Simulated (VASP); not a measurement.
Input of a VASP 6.6.1 run:

Contents of INCAR:

```
ALGO     = Normal         # electronic algorithm
DIPOL    = 0.5 0.5 0.300
EDIFF    = 1E-6           # SCF threshold, eV
ENCUT    = 520            # plane-wave cutoff, eV
GGA      = PE             # functional
IDIPOL   = 3            
ISIF     = 2              # what is computed and relaxed
ISMEAR   = -1             # smearing method
LASPH    = T              # aspherical terms in the spheres
LCHARG   = F              # write CHGCAR
LDIPOL   = T            
LREAL    = F              # projectors in reciprocal space
LWAVE    = F              # write WAVECAR
NBANDS   = 21             # bands
NELM     = 60             # most SCF steps
PREC     = Accurate       # precision mode
SIGMA    = 0.02           # smearing width, eV
```

Contents of KPOINTS:

```
k-points
0
Gamma
  12 12 1
```

File POSCAR:

```
RuIF
1.0
    3.6367727930      0.0000000000      0.0000000000
   -1.8183863965      3.1495376266      0.0000000000
    0.0000000000      0.0000000000     30.0073011232
Ru F I
1 1 1
Direct
    0.3333333333      0.6666666667      0.3002047089
    0.6666666667      0.3333333333      0.3444501701
    0.6666666667      0.3333333333      0.2551261406
```

Potentials or basis: VASP PAW PBE potentials, release 64 (Ru_pv, F, I).

Run with:

```bash
$ cat potpaw_PBE.64/Ru_pv/POTCAR potpaw_PBE.64/F/POTCAR potpaw_PBE.64/I/POTCAR > POTCAR
$ mpirun -np 1 vasp_std > vasp.out
```

Task: What does it give for the band gap on the k mesh?

Result: 0.83 eV (least direct gap 0.93 eV).

Task: Predict the largest force.

Result: 0.190 eV/Å.

Forces in eV/Å, atoms in the order of the input:
```
Ru   0.000  0.000 -0.037
F    0.000  0.000  0.190
I    0.000  0.000 -0.153
```

Caveat: spin-orbit coupling is left out, which moves the levels of the heavy elements.

Cost: the PBE single point behind this (3 atoms in its input) took 1.9 min (wall time) on one MPI rank of Intel Xeon 6975P-C (Granite Rapids). The host was shared with other jobs, which can slow a run.
